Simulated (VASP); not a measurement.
Set up this calculation in VASP 6.6.1, as the native input.

```yaml
Task: single point
Functional: PBE
Potentials_or_basis: VASP PAW PBE potentials, release 64 (Sr_sv, O)
Cutoff: 520 eV
k_mesh: 10 × 10 × 10
Occupations: fermi-dirac, width 0.0612256 eV
Spin: no spin polarisation
Dipole_correction: no
Further_INCAR_settings: ALGO = Normal; EDIFF = 1e-06; NBANDS = 63
```

The structure of Sr2O5 (cubic X2O5 type) lies in POSCAR:

```
Sr2O5
1.0
    5.8428779192      0.0000000000      0.0000000000
    0.0000000000      5.8428779192      0.0000000000
    0.0000000000      0.0000000000      5.8428779192
Sr O
4 10
Direct
    0.0000000000      0.0000000000      0.0000000000
    0.5000000000      0.5000000000      0.0000000000
    0.5000000000      0.0000000000      0.5000000000
    0.0000000000      0.5000000000      0.5000000000
    0.5000000000      0.0000000000      0.0000000000
    0.0000000000      0.5000000000      0.0000000000
    0.0000000000      0.0000000000      0.5000000000
    0.5000000000      0.5000000000      0.5000000000
    0.7500000000      0.7500000000      0.2500000000
    0.7500000000      0.2500000000      0.7500000000
    0.2500000000      0.7500000000      0.7500000000
    0.7500000000      0.2500000000      0.2500000000
    0.2500000000      0.7500000000      0.2500000000
    0.2500000000      0.2500000000      0.7500000000
```

These files were run (other wordings do the same):

INCAR

```
SYSTEM = Sr2O5
ALGO     = Normal         ! electronic algorithm
EDIFF    = 1E-6           ! SCF threshold, eV
ENCUT    = 520            ! plane-wave cutoff, eV
GGA      = PE             ! functional
ISIF     = 2              ! what is computed and relaxed
ISMEAR   = -1             ! smearing method
LASPH    = .True.         ! aspherical terms in the spheres
LCHARG   = .False.        ! write CHGCAR
LREAL    = .False.        ! projectors in reciprocal space
LWAVE    = .False.        ! write WAVECAR
NBANDS   = 63             ! bands
NELM     = 80             ! most SCF steps
PREC     = Accurate       ! precision mode
SIGMA    = 0.06122561905347299 ! smearing width, eV
```

KPOINTS

```
k-points
0
Gamma
  10 10 10
  0 0 0
```

Potentials or basis: VASP PAW PBE potentials, release 64 (Sr_sv, O).

Run with:

```console
$ cat potpaw_PBE.64/Sr_sv/POTCAR potpaw_PBE.64/O/POTCAR > POTCAR
$ mpirun -np 1 vasp_std > vasp.out
```

It gave:

```
Pressure               : -1.1 GPa
Band gap on the k mesh : zero (bands 50 and 51 overlap by 0.21 eV)
```

Caveat: semilocal functionals underestimate gaps, and a narrow one can read as zero.

Wall time 24 min on 1 thread of Intel Xeon 8481C, with other jobs on the host, peak memory 0.65 GiB.
